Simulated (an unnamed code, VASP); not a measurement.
## BaO: VASP beside the unnamed code

```xyz
2
Lattice="0.0000 2.7727 2.7727 2.7727 0.0000 2.7727 2.7727 2.7727 0.0000" Properties=species:S:1:pos:R:3 pbc="T T T"
Ba    0.0000    0.0000    0.0000
O     2.7727    2.7727    2.7727
```

Change from the starting cell: volume scaled by 1.025, PAW files.

Alike in both runs: task electric field gradients; functional PBE; k mesh 9 × 9 × 9; occupations fermi-dirac, width 0.02 eV; no spin polarisation.

|  | VASP | unnamed code |
| --- | --- | --- |
| version | VASP 6.6.1 | unnamed code |
| potentials or method | VASP PAW PBE potentials, release 64 (Ba_sv, O_h) | PAW with the unnamed code's default frozen-core files, scalar-relativistic |
| plane-wave cutoff (eV) | 1000 | 420 |
| valence electrons in the cell | 16 | 16 |

VASP gave:

```
gap on the k mesh at the Fermi level (eV) : 2.07
```

**Question.** Estimate the unnamed code's values.

**Answer.** gap on the k mesh at the Fermi level (eV): 2.13.

Spin-orbit coupling is off throughout.
